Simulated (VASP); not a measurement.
**SiO2: relaxation of cell and atoms with PBE**

The system is SiO2.

```xyz
6
Lattice="-2.4290 2.4290 3.6629 2.4290 -2.4290 3.6629 2.4290 2.4290 -3.6629" Properties=species:S:1:pos:R:3 pbc="T T T"
Si    0.0000    0.0000    0.0000
Si    0.0000    2.4290    1.8315
O     1.2145    3.0017    2.7472
O     0.5728    1.2145    0.9157
O    -1.2145    1.8562    2.7472
O    -0.5728    3.6435    0.9157
```

```yaml
Program: VASP 6.6.1
Task: relaxation of cell and atoms
Functional: PBE
Potentials_or_basis: VASP PAW PBE potentials, release 64 (Si, O)
Cutoff: 600 eV
k_mesh: 8 × 8 × 8
Occupations: gaussian, width 0.01 eV
Spin: no spin polarisation
Target_pressure: 6 GPa
Dipole_correction: no
Further_INCAR_settings: ALGO = Normal; EDIFF = 1e-07; IBRION = 2; EDIFFG = -0.001; NSW = 80; ISIF = 3
```

```
Relaxed volume                                             : 12.73 Å³/atom
Relaxed cell                                               : a = 4.884 Å, b = 4.884 Å, c = 4.884 Å, α = 124.27°, β = 124.27°, γ = 82.75°
Space group after relaxing (to 0.1 Å)                      : I-42d (No. 122)
Energy change on relaxing (the run minimises the enthalpy) : +39.6 meV/atom
Ionic steps                                                : 32
Pressure after relaxing                                    : 6.0 GPa
Band gap on the k mesh                                     : 6.29 eV (least direct gap 6.38 eV)
```

The path:
```
step  energy change (eV)  largest force (eV/Å)  pressure (GPa)  volume (Å³)
   1              0.0000                0.0038            1.90        86.44
   2              0.1890                0.7131           11.91        81.92
   3              0.0483                0.2920            5.97        84.46
   4              0.0552                0.2729            5.95        83.89
   5              0.0814                0.1972            5.79        82.22
   6              0.1657                0.0287            5.05        78.93
   7              0.1887                0.0868            4.82        78.29
   8              0.2730                0.1731            8.64        76.06
   9              0.2246                0.0355            6.63        77.22
  10              0.2278                0.0084            6.37        76.95
  11              0.2503                0.0741            5.60        76.10
  12              0.2836                0.1224            7.85        75.28
  13              0.2589                0.0148            6.27        75.85
  14              0.2532                0.0146            6.09        75.99
  15              0.2511                0.0143            6.01        76.04
  16              0.2503                0.0035            6.11        76.06
  17              0.2497                0.0040            6.18        76.07
  18              0.2491                0.0035            6.17        76.09
  19              0.2471                0.0018            6.12        76.14
  20              0.2432                0.0017            6.02        76.25
  21              0.2355                0.0090            5.84        76.45
  22              0.2396                0.0051            5.93        76.34
  23              0.2389                0.0018            5.96        76.36
  24              0.2385                0.0004            5.98        76.37
  25              0.2376                0.0044            6.01        76.39
  26              0.2378                0.0033            6.00        76.39
  27              0.2378                0.0030            6.00        76.39
  28              0.2375                0.0016            5.99        76.40
  29              0.2370                0.0012            5.97        76.41
  30              0.2381                0.0051            6.05        76.38
  31              0.2374                0.0012            6.01        76.40
  32              0.2374                0.0008            6.00        76.40
```

Final structure:
```yaml
crystal:
  lattice:
    - [-2.28288, 2.28288, 3.66499]
    - [2.28288, -2.28288, 3.66499]
    - [2.28288, 2.28288, -3.66499]
  atoms:
    - { symbol: Si, position: [0.00000, 0.00000, 0.00000] }
    - { symbol: Si, position: [0.75000, 0.25000, 0.50000] }
    - { symbol: O, position: [0.02877, 0.62500, 0.90377] }
    - { symbol: O, position: [0.37500, 0.27877, 0.40377] }
    - { symbol: O, position: [0.72123, 0.12500, 0.09623] }
    - { symbol: O, position: [0.87500, 0.97123, 0.59623] }
```

Levels at points of the mesh, in eV from the valence-band top:
```csv
k point,band 14,band 15,band 16,band 17,band 18,band 19
"(0.00, 0.00, 0.00)",-1.00,-0.09,-0.09,6.29,8.51,11.40
"(0.50, 0.00, 0.00)",-0.66,-0.25,-0.06,8.74,9.68,10.25
"(0.50, 0.50, 0.00)",-0.49,-0.15,-0.15,10.03,10.03,10.45
"(0.50, 0.50, 0.50)",-1.52,0.00,0.00,9.16,9.16,9.36
```

Wall time 45 min on 1 thread of Oxide Virtual Turin-like Processor (shared host), peak memory 0.28 GiB.

Caveat: the cell is relaxed towards a set pressure, so the run minimises the enthalpy, not the energy. A k mesh can miss the band edges.
